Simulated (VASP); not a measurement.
A run of VASP 6.6.1:

The input INCAR:

```
  PREC = Accurate
  ENCUT = 520
  EDIFF = 1E-6
  ISMEAR = 0
  SIGMA = 0.05
  LREAL = Auto
  LASPH = T
  NELM = 60
  ALGO = Normal
  ISIF = 2
  LWAVE = F
  LCHARG = F
  GGA = PE
  NBANDS = 202
  LUSENCCL = F
```

File KPOINTS:

```
Automatic mesh
0
Gamma
  2 2 2
```

The input POSCAR:

```
Ge2SeN2
1.0
    5.6390190000      2.9515390000      5.1832370000
    5.6390190000     -2.9515390000     -5.1832370000
   -5.6390190000      8.8546170000     -5.1832370000
Ge Se N
16 8 16
Direct
    0.1924070000      0.0170640000      0.8416230000
    0.6924070000      0.0170650000      0.3416230000
    0.4424070000      0.5170650000      0.5916230000
    0.9424070000      0.5170650000      0.0916230000
    0.8245590000      0.6492160000      0.8416230000
    0.3245580000      0.6492160000      0.3416230000
    0.0745570000      0.1492150000      0.5916230000
    0.5745580000      0.1492160000      0.0916230000
    0.0994520000      0.3992150000      0.8665170000
    0.5994520000      0.3992150000      0.3665170000
    0.3494540000      0.8992160000      0.6165170000
    0.8494540000      0.8992160000      0.1165170000
    0.4673010000      0.7670640000      0.8665170000
    0.9673010000      0.7670640000      0.3665170000
    0.7173030000      0.2670650000      0.6165170000
    0.2173030000      0.2670650000      0.1165170000
    0.6486060000      0.4129870000      0.0615920000
    0.1486070000      0.4129870000      0.5615920000
    0.8986060000      0.9129860000      0.8115920000
    0.3986060000      0.9129860000      0.3115920000
    0.5634080000      0.1629860000      0.7263940000
    0.0634070000      0.1629860000      0.2263940000
    0.8134080000      0.6629860000      0.4763940000
    0.3134080000      0.6629860000      0.9763940000
    0.3249190000      0.8780130000      0.7656400000
    0.8249190000      0.8780130000      0.2656400000
    0.5749190000      0.3780130000      0.5156400000
    0.0749190000      0.3780130000      0.0156400000
    0.8876260000      0.4407200000      0.7656400000
    0.3876270000      0.4407200000      0.2656390000
    0.1376270000      0.9407200000      0.5156390000
    0.6376270000      0.9407200000      0.0156390000
    0.8907140000      0.6907200000      0.0187270000
    0.3907140000      0.6907200000      0.5187270000
    0.1407140000      0.1907200000      0.7687270000
    0.6407140000      0.1907200000      0.2687270000
    0.3280070000      0.1280130000      0.0187270000
    0.8280070000      0.1280130000      0.5187270000
    0.5780070000      0.6280130000      0.7687270000
    0.0780070000      0.6280130000      0.2687270000
```

Potentials or basis: VASP PAW PBE potentials, release 64 (Ge_d, Se, N).

Command:

```bash
$ cat potpaw_PBE.64/Ge_d/POTCAR potpaw_PBE.64/Se/POTCAR potpaw_PBE.64/N/POTCAR > POTCAR
$ mpirun -np 1 vasp_std > vasp.out
```

Hardware: 1 × NVIDIA H100 80GB with 1 thread of Intel Xeon 8481C (shared host).

Q: How long does it take, and how much memory?

A: It took 100 s on 1 × NVIDIA H100 80GB with 1 thread of Intel Xeon 8481C (shared host), peak memory 1.8 GiB. Counts: scf iterations 17, k points 6.
